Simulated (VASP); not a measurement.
In2O3: single point with LDA

The system is In2O3.

```
In O
1.0
    -5.05850    5.05850    5.05850
     5.05850   -5.05850    5.05850
     5.05850    5.05850   -5.05850
In O
16 24
Direct
  0.50000 0.50000 0.50000
  0.50000 0.00000 0.00000
  0.00000 0.50000 0.00000
  0.00000 0.00000 0.50000
  0.25000 0.71630 0.46630
  0.75000 0.78370 0.03370
  0.46630 0.25000 0.71630
  0.03370 0.75000 0.78370
  0.71630 0.46630 0.25000
  0.78370 0.03370 0.75000
  0.75000 0.28370 0.53370
  0.25000 0.21630 0.96630
  0.53370 0.75000 0.28370
  0.96630 0.25000 0.21630
  0.28370 0.53370 0.75000
  0.21630 0.96630 0.25000
  0.53540 0.77080 0.54700
  0.72380 0.98840 0.95300
  0.96460 0.51160 0.23540
  0.77620 0.72920 0.26460
  0.54700 0.53540 0.77080
  0.95300 0.72380 0.98840
  0.23540 0.96460 0.51160
  0.26460 0.77620 0.72920
  0.77080 0.54700 0.53540
  0.98840 0.95300 0.72380
  0.51160 0.23540 0.96460
  0.72920 0.26460 0.77620
  0.46460 0.22920 0.45300
  0.27620 0.01160 0.04700
  0.03540 0.48840 0.76460
  0.22380 0.27080 0.73540
  0.45300 0.46460 0.22920
  0.04700 0.27620 0.01160
  0.76460 0.03540 0.48840
  0.73540 0.22380 0.27080
  0.22920 0.45300 0.46460
  0.01160 0.04700 0.27620
  0.48840 0.76460 0.03540
  0.27080 0.73540 0.22380
```

```yaml
Program: VASP 6.6.1
Task: single point
Functional: LDA
Potentials_or_basis: VASP PAW LDA potentials, release 64 (In_d, O)
Cutoff: 520 eV
k_mesh: 4 × 4 × 4
Occupations: gaussian, width 0.03 eV
Spin: no spin polarisation
```

```
Pressure               : -2.6 GPa
Largest force          : 0.368 eV/Å
Band gap on the k mesh : 1.09 eV
```

Forces in eV/Å, atoms in the order of the input:
```
In   0.000  0.000  0.000
In   0.000  0.000  0.000
In   0.000  0.000  0.000
In   0.000  0.000  0.000
In   0.005  0.000  0.000
In  -0.005  0.000  0.000
In   0.000  0.005  0.000
In   0.000 -0.005  0.000
In   0.000  0.000  0.005
In   0.000  0.000 -0.005
In  -0.005  0.000  0.000
In   0.005  0.000  0.000
In   0.000 -0.005  0.000
In   0.000  0.005  0.000
In   0.000  0.000 -0.005
In   0.000  0.000  0.005
O   -0.014 -0.254  0.266
O    0.014  0.254  0.266
O   -0.014  0.254 -0.266
O    0.014 -0.254 -0.266
O    0.266 -0.014 -0.254
O    0.266  0.014  0.254
O   -0.266 -0.014  0.254
O   -0.266  0.014 -0.254
O   -0.254  0.266 -0.014
O    0.254  0.266  0.014
O    0.254 -0.266 -0.014
O   -0.254 -0.266  0.014
O    0.014  0.254 -0.266
O   -0.014 -0.254 -0.266
O    0.014 -0.254  0.266
O   -0.014  0.254  0.266
O   -0.266  0.014  0.254
O   -0.266 -0.014 -0.254
O    0.266  0.014 -0.254
O    0.266 -0.014  0.254
O    0.254 -0.266  0.014
O   -0.254 -0.266 -0.014
O   -0.254  0.266  0.014
O    0.254  0.266 -0.014
```

Levels at points of the mesh, in eV from the valence-band top:
| k point | band 173 | band 174 | band 175 | band 176 | band 177 | band 178 | band 179 | band 180 |
| --- | --- | --- | --- | --- | --- | --- | --- | --- |
| (0.00, 0.00, 0.00) | -0.24 | 0.00 | 0.00 | 0.00 | 1.09 | 5.32 | 5.35 | 5.35 |
| (0.50, 0.00, 0.00) | -0.16 | -0.16 | -0.04 | -0.04 | 3.17 | 3.17 | 4.85 | 4.85 |
| (0.50, 0.50, 0.50) | -0.25 | -0.24 | -0.24 | -0.17 | 4.03 | 4.03 | 4.03 | 4.12 |

It took 4.6 min on 1 × NVIDIA H100 80GB with 1 thread of AMD EPYC 7R13 Processor (Zen 3), on a shared host, peak memory 1.8 GiB.

Caveat: spin-orbit coupling is left out, which moves the levels of the heavy elements. A hybrid or GW would open this gap; LDA tends to underestimate it.
